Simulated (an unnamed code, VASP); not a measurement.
# BaCa2P2: VASP beside the unnamed code

```
Ba Ca P
1.0
     4.79762    0.00000    0.00000
    -2.39881    4.15486    0.00000
     0.00000    0.00000    7.77495
Ba Ca P
1 2 2
Direct
  0.00000 0.00000 0.00000
  0.33333 0.66667 0.36162
  0.66667 0.33333 0.63838
  0.33333 0.66667 0.74237
  0.66667 0.33333 0.25763
```

Alike in both runs: functional PBE; k mesh 6 × 6 × 4; occupations gaussian, width 0.1 eV; no spin polarisation.

The unnamed code relaxed the structure, and its values are those at the end. VASP's run is a single point on that final structure, the one shown.

|  | VASP | unnamed code |
| --- | --- | --- |
| version | VASP 6.6.1 | unnamed code |
| potentials or method | VASP PAW PBE potentials, release 64 (Ba_sv, Ca_sv, P) | scalar-relativistic, plane waves, PAW |
| plane-wave cutoff (eV) | 520 | 420 |
| valence electrons in the cell | 40 | 40 |

|  | VASP | unnamed code | unnamed code less VASP |
| --- | --- | --- | --- |
| gap on the k mesh at the Fermi level (eV) | 1.44 | 1.48 | +0.034 |
| least direct gap on the mesh (eV) | 1.51 | 1.54 | +0.029 |
| pressure (GPa) | 0.1 | -0.1 | -0.24 |
| rms of the force components (eV/Å) | 0.012 | 0.007 | -0.0046 |

With one functional, cell and mesh, what is left measures potentials, basis and numerics.

Spin-orbit coupling is off throughout.

How long it took:

|  | VASP | unnamed code |
| --- | --- | --- |
| wall time | not given | 123 s |
| run on | 1 core | 1 thread |
| processor | Intel Xeon 6975P-C (Granite Rapids) | Arm Neoverse V1 |
| launch command | `mpirun -np 1 vasp_std > vasp.out` | `dft run input.yaml --threads 1 --pin off --max-ram 2560MiB --backend cpu --events-out ev --progress --plain --runs-dir out` |

Each run was timed once on a host shared with other jobs, which can slow it. The unnamed code's time covers its whole relaxation, of 13 steps. The unnamed code was a development build.
